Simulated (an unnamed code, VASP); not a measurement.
# Ti4N4F: VASP beside the unnamed code

```xyz
9
Lattice="2.9726 0.0000 0.0000 -1.4863 2.5744 0.0000 0.0000 0.0000 27.4950" Properties=species:S:1:pos:R:3 pbc="T T T"
N     0.0000    1.7162    8.5000
N     0.0000    0.0000   10.9271
N     1.4863    0.8581   13.3465
N     0.0000    1.7162   15.8193
Ti    1.4863    0.8581    9.7136
Ti    0.0000    1.7162   12.1407
Ti    0.0000    0.0000   14.5779
Ti    1.4863    0.8581   16.8781
F     1.4863    2.1453   21.2766
```

Alike in both runs: task single point; functional PBEsol; k mesh 12 × 12 × 1; occupations gaussian, width 0.1 eV; no spin polarisation.

|  | VASP | unnamed code |
| --- | --- | --- |
| version | VASP 6.6.1 | unnamed code |
| potentials or method | VASP PAW PBE potentials, release 64 (N, Ti_sv, F) | scalar-relativistic, plane waves, PAW |
| plane-wave cutoff (eV) | 520 | 420 |
| valence electrons in the cell | 75 | 75 |

```csv
,VASP,unnamed code,unnamed code less VASP
gap on the k mesh at the Fermi level (eV),none,none,-
rms of the force components (eV/Å),1.441,1.444,+0.0036
```

VASP's potentials were made for PBE, not for PBEsol. A gap of «none» marks a metal or a gap that the smearing closes. With one functional, cell and mesh, what is left measures potentials, basis and numerics. The unnamed code's warnings: xc potential rough in thin density.

Time and hardware:

- unnamed code: 37 s of wall time on 2 threads of an Intel Xeon 6975P-C (Granite Rapids), started by `dft run input.yaml --threads 2 --pin off --max-ram 5120MiB --backend cpu --events-out ev --progress --plain --runs-dir out`.

Each run was timed once on a host shared with other jobs, which can slow it. A time includes anything else that the run computed. The unnamed code was a development build. These times show the scale of the cost.
